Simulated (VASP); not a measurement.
Here is a VASP 6.6.1 calculation.

The input INCAR:

```
SYSTEM = Zn
  ALGO = Normal
  EDIFF = 1E-6
  ENCUT = 400
  GGA = PS
  GGA_COMPAT = .False.
  ISIF = 2
  ISMEAR = -1
  LASPH = .True.
  LCHARG = .False.
  LREAL = .False.
  LWAVE = .False.
  NBANDS = 32
  NELM = 120
  PREC = Accurate
  SIGMA = 0.08
```

KPOINTS

```
k-points
0
Gamma
  4 8 4
  0 0 0
```

POSCAR

```
Zn
1.0
    5.3400000000      0.0000000000      0.0000000000
   -1.3350000000      2.3122878281      0.0000000000
    0.0000000000      0.0000000000      4.9660000000
Zn
4
Direct
    0.1629259591      0.6676184432      0.2445211438
    0.6435286783      0.6374630278      0.2416614982
    0.3344069890      0.2995163455      0.7590211438
    0.8410065789      0.3658675143      0.7530553766
```

Potentials or basis: VASP PAW PBE potentials, release 64 (Zn).

Command:

```console
$ cat potpaw_PBE.64/Zn/POTCAR > POTCAR
$ mpirun -np 1 vasp_std > vasp.out
```

Question: What does it give for the pressure?

Answer: -5.3 GPa.

Question: What does it give for the band gap on the k mesh?

Answer: Zero (bands 24 and 25 overlap by 3.53 eV).

Question: Predict the largest force.

Answer: 0.466 eV/Å.

Stress tensor (GPa, compression positive):
```
-4.29  0.25  0.11
 0.25 -4.13  0.03
 0.11  0.03 -7.57
```

Caveat: the cell stands under tension; the PAW data sets were made with another functional, which shifts forces and pressure a little.

The PBEsol single point behind this (4 atoms in its input) needed 39 s on one MPI rank of Intel Xeon Platinum 8375C (Ice Lake). The host was shared, so the time is rough.
